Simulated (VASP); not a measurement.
# ZnSe (F-43m) in VASP: single point with PBEsol

Aim: the single point of ZnSe with PBEsol.

Program: VASP 6.6.1. These are calculated values, not measurements. Logs are shortened: lines on timing, memory, paths and dates and some standing lists are left out, and cuts for length are marked.

### 1 The cell of the first run

Symmetry: F-43m, No. 216, cubic system. The conventional cell has a = 5.633 Å, b = 5.633 Å, c = 5.633 Å, α = 90.00°, β = 90.00°, γ = 90.00°. Within 3.2 Å of Zn (site symmetry -43m) lie 4 Se at 2.44 Å. Se (site symmetry -43m) has 4 Zn at 2.44 Å within 3.2 Å.

### 2 Single point, PBEsol

INCAR reads:

```
SYSTEM = ZnSe
  PREC = Accurate
  ENCUT = 400
  EDIFF = 1E-6
  ISMEAR = -1
  SIGMA = 0.05
  LREAL = .False.
  LASPH = .True.
  NELM = 120
  ALGO = Normal
  ISIF = 2
  LWAVE = .False.
  LCHARG = .False.
  GGA = PS
  NBANDS = 26
  GGA_COMPAT = .False.
```

KPOINTS reads:

```
Automatic mesh
0
Gamma
  6 4 6
  0 0 0
```

POSCAR reads:

```
ZnSe
1.0
    2.8166860000     -2.8166860000      0.0000000000
    0.0000000000      0.0000000000      5.6333730000
   -2.8166860000     -2.8166860000      0.0000000000
Zn Se
2 2
Direct
    0.0000000000      0.0000000000      0.0000000000
    0.5000000000      0.5000000000      0.5000000000
    0.0000000000      0.2500000000      0.5000000000
    0.5000000000      0.7500000000      0.0000000000
```

Potentials or basis: VASP PAW PBE potentials, release 64 (Zn, Se).

Run with:

```
cat potpaw_PBE.64/Zn/POTCAR potpaw_PBE.64/Se/POTCAR > POTCAR
mpirun -np 1 vasp_std > vasp.out
```

OUTCAR:

```text
SYSTEM = ZnSe
   PREC = Accurate
   ENCUT = 400
   EDIFF = 1E-6
   ISMEAR = -1
   LREAL = .False.
   LASPH = .True.
   NELM = 120
   ISIF = 2
   GGA = PS

 ion  position               nearest neighbor table
   1  0.000  0.000  0.000-   3 2.44   4 2.44   3 2.44   4 2.44
   2  0.500  0.500  0.500-   3 2.44   4 2.44   4 2.44   3 2.44
   3  0.000  0.250  0.500-   1 2.44   2 2.44   1 2.44   2 2.44
   4  0.500  0.750  0.000-   1 2.44   2 2.44   2 2.44   1 2.44

  LATTYP: Found a simple tetragonal cell.
 ALAT       =     3.9833955421
 C/A-ratio  =     1.4142138134

  Lattice vectors:

 A1 = (  -2.8166860000,   2.8166860000,   0.0000000000)
 A2 = (  -2.8166860000,  -2.8166860000,   0.0000000000)
 A3 = (   0.0000000000,   0.0000000000,   5.6333730000)

Analysis of symmetry for initial positions (statically):
=====================================================================
 Subroutine PRICEL returns following result:

  LATTYP: Found a face centered cubic cell.
 ALAT       =     5.6333725000

  Lattice vectors:

 A1 = (  -2.8166860000,   0.0000000000,   2.8166865000)
 A2 = (  -2.8166860000,  -2.8166860000,   0.0000000000)
 A3 = (   0.0000000000,  -2.8166860000,   2.8166865000)

   2 primitive cells build up your supercell.

 Routine SETGRP: Setting up the symmetry group for a
 simple tetragonal supercell.

 Subroutine GETGRP returns: Found  8 space group operations
 (whereof  8 operations were pure point group operations)
 out of a pool of 16 trial point group operations.

The static configuration has the point symmetry D_2d.

Analysis of symmetry for dynamics (positions and initial velocities):
=====================================================================
 Subroutine PRICEL returns following result:

  LATTYP: Found a face centered cubic cell.
 ALAT       =     5.6333725000

  Lattice vectors:

 A1 = (  -2.8166860000,   0.0000000000,   2.8166865000)
 A2 = (  -2.8166860000,  -2.8166860000,   0.0000000000)
 A3 = (   0.0000000000,  -2.8166860000,   2.8166865000)

   2 primitive cells build up your supercell.

 Routine SETGRP: Setting up the symmetry group for a
 simple tetragonal supercell.

 Subroutine GETGRP returns: Found  8 space group operations
 (whereof  8 operations were pure point group operations)
 out of a pool of 16 trial point group operations.

The dynamic configuration has the point symmetry D_2d.

 Subroutine INISYM returns: Found  8 space group operations
 (whereof  8 operations are pure point group operations),
 and found     2 'primitive' translations

----------------------------------------------------------------------------------------

                                     Primitive cell

  volume of cell :      44.6936

  direct lattice vectors                    reciprocal lattice vectors
    -2.816686000  0.000000000  2.816686500    -0.177513574  0.177513574  0.177513543
    -2.816686000 -2.816686000  0.000000000    -0.177513574 -0.177513574 -0.177513543
     0.000000000 -2.816686000  2.816686500     0.177513574 -0.177513574  0.177513543

  length of vectors
     3.983395896  3.983395542  3.983395896     0.307462512  0.307462512  0.307462512

  position of ions in fractional coordinates (direct lattice)
     0.000000000  0.000000000  0.000000000
     0.250000000  0.250000000  0.250000000

  ion indices of the primitive-cell ions
   primitive index   ion index
                 1           1
                 2           3

----------------------------------------------------------------------------------------

 KPOINTS: Automatic mesh

Automatic generation of k-mesh.
 Grid dimensions read from file:
 generate k-points for:    6    4    6

 Generating k-lattice:

  Cartesian coordinates                     Fractional coordinates (reciprocal lattice)
     0.029585596 -0.029585596  0.000000000     0.166666667  0.000000000  0.000000000
     0.000000000  0.000000000  0.044378386     0.000000000  0.250000000  0.000000000
    -0.029585596 -0.029585596  0.000000000     0.000000000  0.000000000  0.166666667

  Length of vectors
     0.041840351  0.044378386  0.041840351

  Shift w.r.t. Gamma in fractional coordinates (k-lattice)
     0.000000000  0.000000000  0.000000000

 Subroutine IBZKPT returns following result:
 ===========================================

 Found     30 irreducible k-points:

 Following reciprocal coordinates:
            Coordinates               Weight
  0.000000  0.000000  0.000000      1.000000
  0.166667  0.000000  0.000000      4.000000
  0.333333  0.000000  0.000000      4.000000
  0.500000  0.000000  0.000000      2.000000
  0.000000  0.250000  0.000000      2.000000
  0.166667  0.250000  0.000000      8.000000
[... 16 lines left out ...]
  0.500000  0.000000  0.333333      4.000000
  0.333333  0.250000  0.333333      8.000000
 [... further k-points ...]
   k-points           NKPTS =     30   k-points in BZ     NKDIM =     30   number of bands    NBANDS=     26
   number of dos      NEDOS =    301   number of ions     NIONS =      4
   total plane-waves  NPLWV =  31360
   dimension x,y,z NGX =    28 NGY =   40 NGZ =   28
   dimension x,y,z NGXF=    56 NGYF=   80 NGZF=   56
   ions per type =               2   2
   NGX,Y,Z   is equivalent  to a cutoff of  11.69, 11.80, 11.69 a.u.
   NGXF,Y,Z  is equivalent  to a cutoff of  23.37, 23.61, 23.37 a.u.
 SYSTEM =  ZnSe
   PREC   = accura    normal or accurate (medium, high low for compatibility)
   ISTART =      0    job   : 0-new  1-cont  2-samecut
   ICHARG =      2    charge: 1-file 2-atom 10-const
   ISPIN  =      1    spin polarized calculation?
   LNONCOLLINEAR =      F non collinear calculations
   LSORBIT =      F    spin-orbit coupling
   LASPH  =      T    aspherical Exc in radial PAW
   ENCUT  =  400.0 eV  29.40 Ry    5.42 a.u.   6.50  9.19  6.50*2*pi/ulx,y,z
   NELM   =    120;   NELMIN=  2; NELMDL= -5     # of ELM steps
   EDIFF  = 0.1E-05   stopping-criterion for ELM
   LREAL  =      F    real-space projection
   EDIFFG = 0.1E-04   stopping-criterion for IOM
   NSW    =      0    number of steps for IOM
   IBRION =     -1    ionic relax: 0-MD 1-quasi-New 2-CG
   NFREE  =      0    steps in history (QN), initial steepest desc. (CG)
   ISIF   =      2    stress and relaxation
   ISYM   =      2    0-nonsym 1-usesym 2-fastsym
   POTIM  = 0.5000    time-step for ionic-motion
   TEBEG  =    0.0;   TEEND  =   0.0 temperature during run
   PSTRESS=    0.0 pullay stress
   NELECT =      36.0000    total number of electrons
   NUPDOWN=      -1.0000    fix difference up-down
   EMIN   =  10.00;   EMAX   =-10.00  energy-range for DOS
   EFERMI =   0.00;   METHOD = LEGACY
   ISMEAR =    -1;   SIGMA  =   0.05  broadening in eV -4-tet -1-fermi 0-gaus
   EFERMI_NEDOS =   21; number of points for ismear=-14 and -15
   IALGO  =     38    algorithm
   IMIX   =      4    mixing-type and parameters
     AMIX     =   0.40;   BMIX     =  1.00
     AMIX_MAG =   1.60;   BMIX_MAG =  1.00
  volume/ion in A,a.u.               =      22.35       150.80
  Fermi-wavevector in a.u.,A,eV,Ry     =   1.208975  2.284631 19.886544  1.461620
  Thomas-Fermi vector in A             =   2.344566
   LORBIT       =      0    0 simple, 1 ext, 2 COOP (PROOUT), +10 PAW based schemes
   GGA     = PS    functional components
   LHFCALC =     F    Hartree Fock is set to
   AEXX    =    0.0000 exact exchange contribution
   IVDW    =     0    specifies the selected vdW correction
   LEPSILON=     F    determine dielectric tensor
   LRPA    =     F    only Hartree local field effects (RPA)
 non-spin polarized calculation
  energy-cutoff  :      400.00
  volume of cell :       89.39
 maximum number of plane-waves:      1666
 NGX is ok and might be reduce to    28

 number of electron      36.0000037 magnetization

 Free energy of the ion-electron system (eV)
  ---------------------------------------------------
  ext. energy  EPLUGINS =         0.00000000
  ---------------------------------------------------
  free energy    TOTEN  =       -13.53904755 eV

  energy without entropy =      -13.53904740  energy(sigma->0) =      -13.53904748

 E-fermi :   2.3004     XC(G=0):  -9.6089

 val. band max:        1.6470381700   @ k =   0.0000   0.0000   0.0000
 cond. band min:       2.8884932309   @ k =   0.0000   0.0000   0.0000
 fundamental gap:      1.2414550609
 Fermi energy:         2.3004276550

 k-point     1 :       0.0000    0.0000    0.0000
  band No.  band energies     occupation
      1     -11.7585      2.00000
      2     -10.6466      2.00000
      3      -4.9768      2.00000
      4      -4.9768      2.00000
      5      -4.9767      2.00000
      6      -4.9648      2.00000
[... 18 lines left out ...]
     25      11.4530      0.00000
     26      12.3876      0.00000

 k-point     2 :       0.1667    0.0000    0.0000
  band No.  band energies     occupation
      1     -11.6342      2.00000
      2     -10.6494      2.00000
      3      -4.9744      2.00000
      4      -4.9596      2.00000
      5      -4.9507      2.00000
      6      -4.9209      2.00000
[... 18 lines left out ...]
     25      11.2393      0.00000
     26      11.7631      0.00000

 k-point     3 :       0.3333    0.0000    0.0000
  band No.  band energies     occupation
      1     -11.3140      2.00000
      2     -10.7173      2.00000
      3      -4.9250      2.00000
      4      -4.9144      2.00000
      5      -4.8973      2.00000
      6      -4.8803      2.00000
[... 18 lines left out ...]
     25      10.0033      0.00000
     26      10.1366      0.00000

 k-point     4 :       0.5000    0.0000    0.0000
  band No.  band energies     occupation
      1     -10.9502      2.00000
      2     -10.9502      2.00000
      3      -4.8753      2.00000
      4      -4.8753      2.00000
      5      -4.8536      2.00000
      6      -4.8536      2.00000
[... 18 lines left out ...]
     25       8.9163      0.00000
     26       8.9163      0.00000

 k-point     5 :       0.0000    0.2500    0.0000
  band No.  band energies     occupation
      1     -11.6181      2.00000
      2     -10.8369      2.00000
      3      -4.9881      2.00000
      4      -4.9790      2.00000
      5      -4.9452      2.00000
      6      -4.9452      2.00000
[... 18 lines left out ...]
     25      10.9910      0.00000
     26      11.1397      0.00000

 k-point     6 :       0.1667    0.2500    0.0000
  band No.  band energies     occupation
      1     -11.5060      2.00000
      2     -10.8122      2.00000
      3      -4.9598      2.00000
      4      -4.9368      2.00000
      5      -4.9351      2.00000
      6      -4.9278      2.00000
[... 427 lines left out ...]
 k-point    21 :       0.5000    0.5000    0.1667
  band No.  band energies     occupation
      1     -10.8608      2.00000
      2     -10.8608      2.00000
      3      -4.8795      2.00000
      4      -4.8795      2.00000
      5      -4.8564      2.00000
      6      -4.8564      2.00000
[... 18 lines left out ...]
     25      10.2162      0.00000
     26      10.2162      0.00000

 k-point    22 :       0.3333    0.0000    0.3333
  band No.  band energies     occupation
      1     -10.9644      2.00000
      2     -10.6426      2.00000
      3      -4.9881      2.00000
      4      -4.8856      2.00000
      5      -4.7906      2.00000
      6      -4.7905      2.00000
[... 18 lines left out ...]
     25      10.5376      0.00000
     26      10.9315      0.00000

 k-point    23 :       0.5000    0.0000    0.3333
  band No.  band energies     occupation
      1     -10.7274      2.00000
      2     -10.7274      2.00000
      3      -4.9424      2.00000
      4      -4.9424      2.00000
      5      -4.7500      2.00000
      6      -4.7500      2.00000
[... 18 lines left out ...]
     25      12.1422      0.00000
     26      12.1450      0.00000

 k-point    24 :       0.3333    0.2500    0.3333
  band No.  band energies     occupation
      1     -10.9140      2.00000
      2     -10.6858      2.00000
      3      -4.9239      2.00000
      4      -4.8837      2.00000
      5      -4.8195      2.00000
      6      -4.7721      2.00000
[... 18 lines left out ...]
     25      10.4940      0.00000
     26      10.8542      0.00000

 [... further k-points ...]

------------------------ aborting loop because EDIFF is reached ----------------------------------------

  FORCE on cell =-STRESS in cart. coord.  units (eV):
  Direction    XX          YY          ZZ          XY          YZ          ZX
  --------------------------------------------------------------------------------------
  -------------------------------------------------------------------------------------
  Total        0.0357773      0.0357773      0.0064676      0.0000000     -0.0000000      0.0000000
  in kB        0.6412719      0.6412719      0.1159251      0.0000000     -0.0000000      0.0000000
  external PRESSURE =       0.4661563 kB  Pullay stress =       0.0000000 kB

 VOLUME and BASIS-vectors are now :
 -----------------------------------------------------------------------------
  energy-cutoff  :      400.00
  volume of cell :       89.39
      direct lattice vectors                 reciprocal lattice vectors
     2.816686000 -2.816686000  0.000000000     0.177513574 -0.177513574  0.000000000
     0.000000000  0.000000000  5.633373000     0.000000000  0.000000000  0.177513543
    -2.816686000 -2.816686000  0.000000000    -0.177513574 -0.177513574  0.000000000

 POSITION                                       TOTAL-FORCE (eV/Angst)
 -----------------------------------------------------------------------------------
      0.00000      0.00000      0.00000        -0.000000      0.000000      0.000000
      0.00000     -2.81669      2.81669         0.000000     -0.000000      0.000000
     -1.40834     -1.40834      1.40834         0.000000     -0.000000      0.000000
      1.40834     -1.40834      4.22503         0.000000     -0.000000      0.000000
 -----------------------------------------------------------------------------------
    total drift:                               -0.000000     -0.000000     -0.000002

  FREE ENERGIE OF THE ION-ELECTRON SYSTEM (eV)
  ---------------------------------------------------
  free  energy   TOTEN  =       -13.5390475520 eV

  energy  without entropy=      -13.5390474047  energy(sigma->0) =      -13.53904748
```

It took 58 s on 1 thread of Intel Xeon (Emerald Rapids), shared host; peak memory 0.19 GiB.

Results:

* Free energy: -13.5390 eV
* Pressure: 0.0 GPa
* Band gap on the k mesh: 1.24 eV

Caveat: the PAW data sets were made with another functional, which shifts forces and pressure a little.
